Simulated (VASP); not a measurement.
Input of a VASP 6.6.1 run:

INCAR

```
PREC = Accurate
ENCUT = 520
EDIFF = 1E-8
ISMEAR = 0
SIGMA = 0.02
LREAL = F
LASPH = T
NELM = 80
ALGO = Normal
ISIF = 3
LWAVE = F
LCHARG = F
GGA = CA
IBRION = 6
NFREE = 2
POTIM = 0.015
NSW = 1
KPAR = 4
```

Contents of KPOINTS:

```
regular mesh
0
Gamma
  12 12 12
```

File POSCAR:

```
MoN2                                    
1.0
    1.5295724407      0.8830990569      3.7595416571
   -1.5295724407      0.8830990569      3.7595416571
    0.0000000000     -1.7661981215      3.7595416566
  Mo              N             
     1     2
Direct
     0.0080136096287276    0.0080136096287276    0.0080136096287986
     0.2362195345450283    0.2362195345450283    0.2362195345453764
     0.4157668558262478    0.4157668558262478    0.4157668558258215
```

Potentials or basis: VASP PAW LDA potentials, release 64 (Mo_sv, N).

Run with:

```bash
$ cat potpaw_LDA.64/Mo_sv/POTCAR potpaw_LDA.64/N/POTCAR > POTCAR
$ mpirun -np 4 vasp_std > vasp.out
```

Question: What does it give for the highest phonon frequency at Γ?

Answer: 645 cm⁻¹.

Question: Estimate the Voigt bulk modulus.

Answer: 201 GPa.

Elastic tensor in Voigt notation (GPa, in the Cartesian axes of the cell as first typed):
```
250 339 109  -9   0   0
339 250 109   9   0   0
109 109 194   0   0   0
 -9   9   0  60   0   0
  0   0   0   0  60  -9
  0   0   0   0  -9 -45
```

Caveat: the elastic tensor has a negative eigenvalue, so either the cell is unstable as it stands or the mesh is too thin.

The LDA single point behind this (3 atoms in its input) took 23 min on 4 MPI ranks of Intel Xeon Platinum 8488C (Sapphire Rapids). The host was shared with other jobs.
